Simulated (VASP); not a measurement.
# Al2O3 in VASP: further runs

Al2O3 is run at these levels: PBE; tasks: single point, relaxation of the atoms.

Everything below comes from runs of VASP 6.6.1. Logs are shortened: lines on timing, memory, paths and dates and some standing lists are left out, and cuts for length are marked.

## 1. The cell of the first run

The typed cell holds 40 atoms: a = 5.181 Å, b = 10.361 Å, c = 10.361 Å, α = 55.29°, β = 55.29°, γ = 55.29°.

## 2. Single point, PBE

INCAR reads:

```
SYSTEM = Al2O3
PREC = Accurate ; ENCUT = 520
EDIFF = 1E-6 ; ISMEAR = -1
SIGMA = 0.01 ; LREAL = Auto
LASPH = .True. ; NELM = 60
ALGO = Normal ; ISIF = 2
LWAVE = .False. ; LCHARG = .False.
GGA = PE ; NBANDS = 122
```

KPOINTS reads:

```
Automatic mesh
0
Gamma
  1 1 1
  0.25 0.25 0.25
```

POSCAR reads:

```
Al2O3
1.0
    2.4039417622      1.3879164235      4.3742070937
   -4.8078835245      2.7758328471      8.7484141875
    0.0000000000     -5.5516656942      8.7484141875
Al O
16 24
Direct
    0.6463950093      0.3248091305      0.3253062903
    0.8505763587      0.4269123307      0.4274015568
    0.1463868375      0.0748447849      0.0752756036
    0.3505690997      0.1769512079      0.1773749370
    0.6463820302      0.3248216900      0.8253049993
    0.8505560091      0.4269277960      0.9274070528
    0.1464216248      0.0748412604      0.5752722563
    0.3505887630      0.1769487338      0.6773811459
    0.6463862719      0.8248132877      0.3253059757
    0.8505706881      0.9269200705      0.4274014793
    0.1463628261      0.5748606010      0.0752612791
    0.3505506400      0.6769543821      0.1773626708
    0.6463939948      0.8248186305      0.8252891217
    0.8505626159      0.9269278453      0.9274001208
    0.1463833447      0.5748449567      0.5752570290
    0.3505463155      0.6769535492      0.6773646585
    0.4421311786      0.0289856953      0.3762682065
    0.9420861689      0.1258203970      0.2794779072
    0.0548569898      0.3759466462      0.2232281329
    0.7484750163      0.2230231436      0.0292245026
    0.2485210296      0.2787236678      0.4734707784
    0.5548653876      0.4727813716      0.1263929525
    0.4421035392      0.0290067177      0.8762733282
    0.9421147968      0.1258234292      0.7794672020
    0.0548440423      0.3759574669      0.7232217254
    0.7484735617      0.2230060048      0.5292263291
    0.2484893801      0.2787446267      0.9734696290
    0.5548956689      0.4727559619      0.6263858343
    0.4420679181      0.5289976056      0.3762617193
    0.9420298208      0.6258263796      0.2794484773
    0.0549237228      0.8759401537      0.2232078225
    0.7484844229      0.7230422331      0.0291639093
    0.2484462704      0.7787345143      0.4734863239
    0.5548479976      0.9727716969      0.1264140030
    0.4420518423      0.5290099360      0.8762697180
    0.9420741198      0.6258144013      0.7794457510
    0.0548933071      0.8759568082      0.7232005821
    0.7484675706      0.7230305554      0.5291824259
    0.2484533373      0.7787511186      0.9734803869
    0.5548862725      0.9727472692      0.6264124108
```

Potentials or basis: VASP PAW PBE potentials, release 64 (Al, O).

The run is started by

```sh
> cat potpaw_PBE.64/Al/POTCAR potpaw_PBE.64/O/POTCAR > POTCAR
> mpirun -np 1 vasp_std > vasp.out
```

OUTCAR:

```text
SYSTEM = Al2O3
   PREC = Accurate
   ENCUT = 520
   EDIFF = 1E-6
   ISMEAR = -1
   LREAL = Auto
   LASPH = .True.
   NELM = 60
   ISIF = 2
   GGA = PE

 ion  position               nearest neighbor table
   1  0.646  0.325  0.325-  22 1.87  18 1.87  21 1.88  26 1.99  29 1.99  19 1.99   2 2.68   8 2.82
                             4 2.82  12 2.82  10 3.25   6 3.25   2 3.25
   2  0.851  0.427  0.427-  30 1.87  28 1.87  21 1.88  26 1.99  19 1.99  29 1.99   1 2.68   7 2.82
                            15 2.82  11 2.82   9 3.25   5 3.25   1 3.25
   3  0.146  0.075  0.075-  31 1.87  23 1.87  20 1.88  27 1.99  18 1.99  34 1.99   4 2.68   6 2.82
                            14 2.82  10 2.82   8 3.25  12 3.25   4 3.25
   4  0.351  0.177  0.177-  17 1.87  19 1.87  20 1.88  27 1.99  34 1.99  18 1.99   3 2.68   5 2.82
                             1 2.82   9 2.82   7 3.25  11 3.25   3 3.25
   5  0.646  0.325  0.825-  28 1.87  24 1.87  27 1.88  20 1.99  35 1.99  25 1.99   6 2.68   4 2.82
                             8 2.82  16 2.82  14 3.25   2 3.25   6 3.25
   6  0.851  0.427  0.927-  36 1.87  22 1.87  27 1.88  20 1.99  25 1.99  35 1.99   5 2.68   3 2.82
                            11 2.82  15 2.82  13 3.25   1 3.25   5 3.25
   7  0.146  0.075  0.575-  37 1.87  17 1.87  26 1.88  21 1.99  24 1.99  40 1.99   8 2.68   2 2.82
                            10 2.82  14 2.82  16 3.25   4 3.25   8 3.25
   8  0.351  0.177  0.677-  23 1.87  25 1.87  26 1.88  21 1.99  40 1.99  24 1.99   7 2.68   1 2.82
                             5 2.82  13 2.82  15 3.25   3 3.25   7 3.25
   9  0.646  0.825  0.325-  34 1.87  30 1.87  33 1.88  38 1.99  17 1.99  31 1.99  10 2.68  16 2.82
                            12 2.82   4 2.82   2 3.25  14 3.25  10 3.25
  10  0.851  0.927  0.427-  18 1.87  40 1.87  33 1.88  38 1.99  31 1.99  17 1.99   9 2.68  15 2.82
                             7 2.82   3 2.82  13 3.25   1 3.25   9 3.25
  11  0.146  0.575  0.075-  19 1.87  35 1.87  32 1.88  39 1.99  30 1.99  22 1.99  12 2.68  14 2.82
                             6 2.82   2 2.82  16 3.25   4 3.25  12 3.25
  12  0.351  0.677  0.177-  29 1.87  31 1.87  32 1.88  39 1.99  22 1.99  30 1.99  11 2.68  13 2.82
                             9 2.82   1 2.82  15 3.25   3 3.25  11 3.25
  13  0.646  0.825  0.825-  40 1.87  36 1.87  39 1.88  32 1.99  23 1.99  37 1.99  14 2.68  12 2.82
                            16 2.82   8 2.82  10 3.25   6 3.25  14 3.25
  14  0.851  0.927  0.927-  24 1.87  34 1.87  39 1.88  32 1.99  37 1.99  23 1.99  13 2.68  11 2.82
                             3 2.82   7 2.82   5 3.25   9 3.25  13 3.25
  15  0.146  0.575  0.575-  25 1.87  29 1.87  38 1.88  33 1.99  36 1.99  28 1.99  16 2.68  10 2.82
                             2 2.82   6 2.82   8 3.25  12 3.25  16 3.25
  16  0.351  0.677  0.677-  35 1.87  37 1.87  38 1.88  33 1.99  28 1.99  36 1.99  15 2.68   9 2.82
                            13 2.82   5 2.82   7 3.25  11 3.25  15 3.25
  17  0.442  0.029  0.376-   4 1.87   7 1.87   9 1.99  10 1.99
  18  0.942  0.126  0.279-  10 1.87   1 1.87   3 1.99   4 1.99
  19  0.055  0.376  0.223-  11 1.87   4 1.87   2 1.99   1 1.99
  20  0.748  0.223  0.029-   3 1.88   4 1.88   6 1.99   5 1.99
  21  0.249  0.279  0.473-   1 1.88   2 1.88   7 1.99   8 1.99
  22  0.555  0.473  0.126-   1 1.87   6 1.87  12 1.99  11 1.99
[... 16 lines left out ...]
  39  0.248  0.779  0.973-  14 1.88  13 1.88  12 1.99  11 1.99
  40  0.555  0.973  0.626-  13 1.87  10 1.87   8 1.99   7 1.99

  LATTYP: Found a base centered monoclinic cell.
 ALAT       =    14.1357249094
 B/A-ratio  =     0.6802457681
 C/A-ratio  =     0.3664920514
 COS(beta)  =    -0.1016821369

  Lattice vectors:

 A1 = (   7.2118252867,  -1.3879164236,  -4.3742070938)
 A2 = (   2.4039417622,   6.9395821177,  -4.3742070938)
 A3 = (   2.4039417622,   1.3879164235,   4.3742070937)

Analysis of symmetry for initial positions (statically):
=====================================================================
 Subroutine PRICEL returns:
 Original cell was already a primitive cell.

[... 45 lines left out ...]
   TEBEG  =    0.0;   TEEND  =   0.0 temperature during run
   PSTRESS=    0.0 pullay stress
   NELECT =     192.0000    total number of electrons
   NUPDOWN=      -1.0000    fix difference up-down
   EMIN   =  10.00;   EMAX   =-10.00  energy-range for DOS
   EFERMI =   0.00;   METHOD = LEGACY
   ISMEAR =    -1;   SIGMA  =   0.01  broadening in eV -4-tet -1-fermi 0-gaus
   EFERMI_NEDOS =   21; number of points for ismear=-14 and -15
   IALGO  =     38    algorithm
   IMIX   =      4    mixing-type and parameters
     AMIX     =   0.40;   BMIX     =  1.00
     AMIX_MAG =   1.60;   BMIX_MAG =  1.00
  volume/ion in A,a.u.               =       8.76        59.09
  Fermi-wavevector in a.u.,A,eV,Ry     =   1.339808  2.531870 24.423627  1.795086
  Thomas-Fermi vector in A             =   2.468171
   LORBIT       =      0    0 simple, 1 ext, 2 COOP (PROOUT), +10 PAW based schemes
   GGA     = PE    functional components
   LHFCALC =     F    Hartree Fock is set to
   AEXX    =    0.0000 exact exchange contribution
   IVDW    =     0    specifies the selected vdW correction
   LEPSILON=     F    determine dielectric tensor
   LRPA    =     F    only Hartree local field effects (RPA)
 non-spin polarized calculation
  energy-cutoff  :      520.00
  volume of cell :      350.27
 maximum number of plane-waves:      9444
 NGX is ok and might be reduce to    40
   NGX = 19   NGY = 39   NGZ = 39

 number of electron     192.0000004 magnetization

 Free energy of the ion-electron system (eV)
  ---------------------------------------------------
  ext. energy  EPLUGINS =         0.00000000
  ---------------------------------------------------
  free energy    TOTEN  =      -299.18687992 eV

  energy without entropy =     -299.18687992  energy(sigma->0) =     -299.18687992

 E-fermi :   5.9755     XC(G=0): -11.5389

 val. band max:        5.7118091465   @ k =   0.2500   0.2500   0.2500
 cond. band min:      12.4587418334   @ k =   0.2500   0.2500   0.2500
 fundamental gap:      6.7469326869
 Fermi energy:         5.9754657629

 k-point     1 :       0.2500    0.2500    0.2500
  band No.  band energies     occupation
      1     -13.0254      2.00000
      2     -12.0157      2.00000
      3     -12.0157      2.00000
      4     -11.9648      2.00000
      5     -11.9648      2.00000
      6     -11.9580      2.00000
[... 100 lines left out ...]
    107      15.6726      0.00000
    108      15.7777      0.00000
 [bands above 108 left out]

------------------------ aborting loop because EDIFF is reached ----------------------------------------

  FORCE on cell =-STRESS in cart. coord.  units (eV):
  Direction    XX          YY          ZZ          XY          YZ          ZX
  --------------------------------------------------------------------------------------
  -------------------------------------------------------------------------------------
  Total       -0.3313537     -0.0891227     -0.3333589     -0.1936725      0.0273782      0.0660379
  in kB       -1.5156696     -0.4076626     -1.5248419     -0.8858919      0.1252329      0.3020688
  external PRESSURE =      -1.1493914 kB  Pullay stress =       0.0000000 kB

 VOLUME and BASIS-vectors are now :
 -----------------------------------------------------------------------------
  energy-cutoff  :      520.00
  volume of cell :      350.27
      direct lattice vectors                 reciprocal lattice vectors
     2.403941762  1.387916424  4.374207094     0.207991728  0.120084080  0.076204287
    -4.807883525  2.775832847  8.748414187    -0.103995864  0.060042040  0.038102144
     0.000000000 -5.551665694  8.748414187    -0.000000000 -0.120084080  0.038102144

 POSITION                                       TOTAL-FORCE (eV/Angst)
 -----------------------------------------------------------------------------------
     -0.00775     -0.00723      8.51494        -0.001273     -0.002529     -0.009745
     -0.00781     -0.00722     11.19449         0.004818     -0.001985      0.009045
     -0.00794     -0.00698      1.95364        -0.003023      0.003674     -0.008987
     -0.00801     -0.00698      4.63325         0.001027      0.003773      0.009465
     -0.00784     -2.78304     12.88919         0.000482     -0.002302     -0.010118
     -0.00793     -2.78307     15.56879         0.004536     -0.001605      0.008386
[... 32 lines left out ...]
     -3.14688     -2.89792     16.41603        -0.003703      0.009716      0.000833
     -3.34294     -0.00731     16.41730        -0.005144      0.005661     -0.005256
 -----------------------------------------------------------------------------------
    total drift:                               -0.003808     -0.012634      0.029856

  FREE ENERGIE OF THE ION-ELECTRON SYSTEM (eV)
  ---------------------------------------------------
  free  energy   TOTEN  =      -299.1868799181 eV

  energy  without entropy=     -299.1868799181  energy(sigma->0) =     -299.18687992
```

It took 2.6 min on 1 thread of Intel Xeon 8259CL, shared host; peak memory 0.52 GiB.

What came out:

| Item | Value |
| --- | --- |
| Free energy | -299.1869 eV |
| Pressure | -0.1 GPa |
| Largest force | 0.014 eV/Å |
| Band gap on the k mesh | 6.75 eV |

Forces on the atoms (eV/Å):
```
Al  -0.001 -0.003 -0.010
Al   0.005 -0.002  0.009
Al  -0.003  0.004 -0.009
Al   0.001  0.004  0.009
Al   0.000 -0.002 -0.010
Al   0.005 -0.002  0.008
Al  -0.004  0.003 -0.010
Al  -0.001  0.004  0.009
Al  -0.001 -0.004 -0.010
Al   0.004 -0.002  0.009
Al  -0.003  0.002 -0.010
Al   0.002  0.005  0.010
Al   0.001 -0.005 -0.009
Al   0.003 -0.002  0.009
Al  -0.004  0.003 -0.009
Al   0.001  0.005  0.010
O   -0.001 -0.004  0.006
O   -0.002  0.005  0.004
O    0.003 -0.004 -0.005
O    0.004 -0.008 -0.002
O   -0.006  0.008  0.001
O   -0.003  0.003 -0.005
O    0.001 -0.004  0.005
O   -0.002  0.003  0.004
O    0.004 -0.005 -0.005
O    0.005 -0.007  0.000
O   -0.005  0.007  0.001
O   -0.005  0.003 -0.004
O    0.002 -0.004  0.006
O   -0.001  0.004  0.008
O    0.001 -0.007 -0.005
O    0.006 -0.012 -0.001
O   -0.003  0.011  0.002
O   -0.002  0.006 -0.005
O    0.003 -0.004  0.005
O   -0.003  0.004  0.008
O    0.002 -0.007 -0.005
O    0.007 -0.011 -0.002
O   -0.004  0.010  0.001
O   -0.005  0.006 -0.005
```

Caveat: the k points lie up to 1.22 Å⁻¹ apart, too coarse for converged energies, forces and pressures; a shifted mesh leaves out Γ, where band edges can lie.

## 3. Relaxation of the atoms, PBE

INCAR reads:

```
ALGO = Normal
EDIFF = 1E-7
EDIFFG = -0.01
ENCUT = 520
GGA = PE
IBRION = 2
ISIF = 2
ISMEAR = -1
LASPH = True
LCHARG = False
LREAL = Auto
LWAVE = False
NELM = 80
NSW = 100
PREC = Accurate
SIGMA = 0.01
```

KPOINTS is that of step 2.

POSCAR reads:

```
Al2O3
1.0
    2.4039417622      1.3879164235      4.3742070937
   -4.8078835245      2.7758328471      8.7484141875
    0.0000000000     -5.5516656942      8.7484141875
Al O
16 24
Direct
    0.6478877067      0.3239438534      0.3239438534
    0.8521122933      0.4260561466      0.4260561466
    0.1478877067      0.0739438534      0.0739438534
    0.3521122933      0.1760561466      0.1760561466
    0.6478877067      0.3239438534      0.8239438534
    0.8521122933      0.4260561466      0.9260561466
    0.1478877067      0.0739438534      0.5739438534
    0.3521122933      0.1760561466      0.6760561466
    0.6478877067      0.8239438534      0.3239438534
    0.8521122933      0.9260561466      0.4260561466
    0.1478877067      0.5739438534      0.0739438534
    0.3521122933      0.6760561466      0.1760561466
    0.6478877067      0.8239438534      0.8239438534
    0.8521122933      0.9260561466      0.9260561466
    0.1478877067      0.5739438534      0.5739438534
    0.3521122933      0.6760561466      0.6760561466
    0.4438508614      0.0280745693      0.3750000000
    0.9438508614      0.1250000000      0.2780745693
    0.0561491386      0.3750000000      0.2219254307
    0.7500000000      0.2219254307      0.0280745693
    0.2500000000      0.2780745693      0.4719254307
    0.5561491386      0.4719254307      0.1250000000
    0.4438508614      0.0280745693      0.8750000000
    0.9438508614      0.1250000000      0.7780745693
    0.0561491386      0.3750000000      0.7219254307
    0.7500000000      0.2219254307      0.5280745693
    0.2500000000      0.2780745693      0.9719254307
    0.5561491386      0.4719254307      0.6250000000
    0.4438508614      0.5280745693      0.3750000000
    0.9438508614      0.6250000000      0.2780745693
    0.0561491386      0.8750000000      0.2219254307
    0.7500000000      0.7219254307      0.0280745693
    0.2500000000      0.7780745693      0.4719254307
    0.5561491386      0.9719254307      0.1250000000
    0.4438508614      0.5280745693      0.8750000000
    0.9438508614      0.6250000000      0.7780745693
    0.0561491386      0.8750000000      0.7219254307
    0.7500000000      0.7219254307      0.5280745693
    0.2500000000      0.7780745693      0.9719254307
    0.5561491386      0.9719254307      0.6250000000
```

Potentials or basis: VASP PAW PBE potentials, release 64 (Al, O).

The run is started by

```sh
> cat potpaw_PBE.64/Al/POTCAR potpaw_PBE.64/O/POTCAR > POTCAR
> mpirun -np 1 vasp_std > vasp.out
```

Run time: 4.3 min. Hardware: 1 thread of Intel Xeon 8259CL, shared host; peak memory 0.55 GiB.

It converged, with:

| Item | Value |
| --- | --- |
| Free energy | -299.1866 eV |
| Energy gained by relaxing | 0.0 meV/atom |
| Ionic steps | 2 |
| Pressure after relaxing | -0.1 GPa |
| Largest force after relaxing | 0.007 eV/Å |
| Band gap on the k mesh | 6.75 eV |

Forces in eV/Å, atoms in the order of the input:
```
Al   0.001 -0.003  0.000
Al   0.002 -0.003  0.000
Al  -0.002  0.003  0.000
Al  -0.001  0.003  0.000
Al   0.001 -0.003  0.000
Al   0.002 -0.003  0.000
Al  -0.002  0.003  0.000
Al  -0.001  0.003  0.000
Al   0.001 -0.003  0.000
Al   0.002 -0.003  0.000
Al  -0.002  0.003  0.000
Al  -0.001  0.003  0.000
Al   0.001 -0.003  0.000
Al   0.002 -0.003  0.000
Al  -0.002  0.003  0.000
Al  -0.001  0.003  0.000
O   -0.003 -0.001 -0.002
O   -0.003 -0.002 -0.002
O    0.003  0.002  0.002
O   -0.003  0.006  0.000
O    0.003 -0.006  0.000
O    0.003  0.001  0.002
O   -0.003 -0.001 -0.002
O   -0.003 -0.002 -0.002
O    0.003  0.002  0.002
O   -0.003  0.006  0.000
O    0.003 -0.006  0.000
O    0.003  0.001  0.002
O   -0.003 -0.001 -0.002
O   -0.003 -0.002 -0.002
O    0.003  0.002  0.002
O   -0.003  0.006  0.000
O    0.003 -0.006  0.000
O    0.003  0.001  0.002
O   -0.003 -0.001 -0.002
O   -0.003 -0.002 -0.002
O    0.003  0.002  0.002
O   -0.003  0.006  0.000
O    0.003 -0.006  0.000
O    0.003  0.001  0.002
```

Stress tensor (GPa, compression positive):
```
-0.12 -0.07  0.03
-0.07 -0.04  0.02
 0.03  0.02 -0.17
```

The path:
| step | energy change (eV) | largest force (eV/Å) | pressure (GPa) |
| --- | --- | --- | --- |
| 1 | 0.0000 | 0.0144 | -0.11 |
| 2 | -0.0001 | 0.0067 | -0.11 |

Final structure:
```cif
data_structure
_symmetry_space_group_name_H-M 'P 1'
_symmetry_Int_Tables_number 1
_cell_length_a 5.1806
_cell_length_b 10.3613
_cell_length_c 10.3613
_cell_angle_alpha 55.294
_cell_angle_beta 55.294
_cell_angle_gamma 55.294
_cell_volume 350.27
loop_
_atom_site_label
_atom_site_type_symbol
_atom_site_fract_x
_atom_site_fract_y
_atom_site_fract_z
_atom_site_occupancy
Al1 Al 0.64788 0.32395 0.32394 1
Al2 Al 0.85212 0.42606 0.42605 1
Al3 Al 0.14788 0.07394 0.07395 1
Al4 Al 0.35212 0.17605 0.17606 1
Al5 Al 0.64788 0.32395 0.82394 1
Al6 Al 0.85212 0.42606 0.92605 1
Al7 Al 0.14788 0.07394 0.57395 1
Al8 Al 0.35212 0.17605 0.67606 1
Al9 Al 0.64788 0.82395 0.32394 1
Al10 Al 0.85212 0.92606 0.42605 1
Al11 Al 0.14788 0.57394 0.07395 1
Al12 Al 0.35212 0.67605 0.17606 1
Al13 Al 0.64788 0.82395 0.82394 1
Al14 Al 0.85212 0.92606 0.92605 1
Al15 Al 0.14788 0.57394 0.57395 1
Al16 Al 0.35212 0.67605 0.67606 1
O1 O 0.44382 0.02808 0.37496 1
O2 O 0.94382 0.12496 0.27808 1
O3 O 0.05618 0.37504 0.22192 1
O4 O 0.75000 0.22200 0.02800 1
O5 O 0.25000 0.27800 0.47200 1
O6 O 0.55618 0.47192 0.12504 1
O7 O 0.44382 0.02808 0.87496 1
O8 O 0.94382 0.12496 0.77808 1
O9 O 0.05618 0.37504 0.72192 1
O10 O 0.75000 0.22200 0.52800 1
O11 O 0.25000 0.27800 0.97200 1
O12 O 0.55618 0.47192 0.62504 1
O13 O 0.44382 0.52808 0.37496 1
O14 O 0.94382 0.62496 0.27808 1
O15 O 0.05618 0.87504 0.22192 1
O16 O 0.75000 0.72200 0.02800 1
O17 O 0.25000 0.77800 0.47200 1
O18 O 0.55618 0.97192 0.12504 1
O19 O 0.44382 0.52808 0.87496 1
O20 O 0.94382 0.62496 0.77808 1
O21 O 0.05618 0.87504 0.72192 1
O22 O 0.75000 0.72200 0.52800 1
O23 O 0.25000 0.77800 0.97200 1
O24 O 0.55618 0.97192 0.62504 1
```

Levels at points of the mesh, in eV from the valence-band top:
| k point | band 92 | band 93 | band 94 | band 95 | band 96 | band 97 | band 98 | band 99 | band 100 | band 101 |
| --- | --- | --- | --- | --- | --- | --- | --- | --- | --- | --- |
| (0.25, 0.25, 0.25) | -0.36 | -0.26 | -0.26 | -0.01 | 0.00 | 6.75 | 9.20 | 9.20 | 9.27 | 9.27 |

Caveat: the k points lie up to 1.22 Å⁻¹ apart, too coarse for converged energies, forces and pressures; a shifted mesh leaves out Γ, where band edges can lie. A k mesh can miss the band edges.
